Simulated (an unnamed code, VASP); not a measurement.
## One calculation of TiAl3, two programs

File INCAR:

```
SYSTEM = TiAl3
ALGO = Fast ; EDIFF = 1E-7
ENCUT = 520 ; GGA = PS
ISIF = 2 ; ISMEAR = 0
LASPH = .True. ; LCHARG = .False.
LREAL = .False. ; LWAVE = .False.
NBANDS = 18 ; NELM = 80
PREC = Accurate ; SIGMA = 0.15
```

Contents of KPOINTS:

```
k-points
0
Gamma
  12 12 12
  0 0 0
```

File POSCAR:

```
TiAl3
1.0
    3.9483448106      0.0000000000      0.0000000000
    0.0000000000      3.9483448106      0.0000000000
    0.0000000000      0.0000000000      3.9483448106
Ti Al
1 3
Direct
   -0.1063736883      0.0000000000      0.0000000000
    0.5000000000      0.5000000000      0.0000000000
    0.5000000000      0.0000000000      0.5000000000
    0.0000000000      0.5000000000      0.5000000000
```

Input for the unnamed code:

```yaml
crystal:
  lattice:
    - [3.9483448106, 0.0, 0.0]
    - [0.0, 3.9483448106, 0.0]
    - [0.0, 0.0, 3.9483448106]
  atoms:
    - { symbol: Ti, position: [-0.1063736883, 0.0, 0.0] }
    - { symbol: Al, position: [0.5, 0.5, 0.0] }
    - { symbol: Al, position: [0.5, 0.0, 0.5] }
    - { symbol: Al, position: [0.0, 0.5, 0.5] }
basis:
  ecutwfc: 420
kpoints:
  mp_grid: { grid: [12, 12, 12] }
hamiltonian:
  xc: pbesol
scf:
  occupations: { method: gaussian, width: 0.15 }
output:
  forces: true
  stress: true
  eigenvalues: true
```

Alike in both runs: task single point; functional PBEsol; k mesh 12 × 12 × 12; occupations gaussian, width 0.15 eV; no spin polarisation.

|  | VASP | unnamed code |
| --- | --- | --- |
| version | VASP 6.6.1 | unnamed code |
| potentials or method | VASP PAW PBE potentials, release 64 (Ti_sv, Al) | scalar-relativistic, plane waves, PAW |
| plane-wave cutoff (eV) | 520 | 420 |
| valence electrons in the cell | 21 | 21 |

|  | VASP | unnamed code | unnamed code less VASP |
| --- | --- | --- | --- |
| gap on the k mesh at the Fermi level (eV) | none | none | - |
| pressure (GPa) | 5.8 | 5.7 | -0.09 |
| traceless stress, the component that is largest in VASP (GPa) | 1.07 | 1.08 | +0.011 |
| rms of the force components (eV/Å) | 1.381 | 1.378 | -0.0031 |

VASP's potentials were made for PBE, not for PBEsol. Atom by atom the forces differ by 0.003 eV/Å (rms over components). A gap of «none» marks a metal or a gap that the smearing closes. With one functional, cell and mesh, what is left measures potentials, basis and numerics.

Cost of the runs:

- unnamed code: 8.3 s of wall time on 1 thread of an Intel Xeon 6975P-C (Granite Rapids), started by `dft run input.yaml --threads 1 --pin off --max-ram 2560MiB --backend cpu --events-out ev --progress --plain --runs-dir out`.

Each time is that of a single run on a host shared with other jobs, which can slow it. A time includes anything else that the run computed. The unnamed code was a development build. These times show the scale of the cost.
